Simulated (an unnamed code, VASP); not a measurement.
# Two plane-wave programs on BAs

```xyz
2
Lattice="0.0000 2.3440 2.4140 2.3440 0.0000 2.4140 2.3440 2.3440 0.0000" Properties=species:S:1:pos:R:3 pbc="T T T"
B     0.0000    0.0000    0.0000
As    1.1720    1.1720    1.2070
```

Change from the starting cell: epitaxial_xy strain -2.0%.

Alike in both runs: task single point; functional HSE06; k mesh 6 × 6 × 6; no spin polarisation.

|  | VASP | unnamed code |
| --- | --- | --- |
| version | VASP 6.6.1 | unnamed code |
| potentials or method | VASP PAW PBE potentials, release 64 (B, As) | plane waves, PAW |
| plane-wave cutoff (eV) | 520 | 420 |
| occupations | gaussian, width 0.01 eV | fixed |
| valence electrons in the cell | 8 | 18 |

```csv
,VASP,unnamed code,unnamed code less VASP
gap on the k mesh at the Fermi level (eV),1.69,1.68,-0.008
pressure (GPa),3.6,3.6,+0.08
"traceless stress, the component that is largest in VASP (GPa)",-4.67,-4.67,+0.002
```

VASP's potentials hold 8 valence electrons a cell and the unnamed code's 18, so a difference there can come from the potentials and not from the codes. The unnamed code's warnings: stress exchange threshold loose, stress scf threshold loose.

How long it took:

- unnamed code: 17 s of wall time on 1 NVIDIA H100 GPU, with 2 threads of an AMD EPYC 7R13 (Zen 3).

Each time is that of a single run on a shared host, so it is rough. A run may also have computed things that aren't shown. The unnamed code was a development build. These times show the scale of the cost.
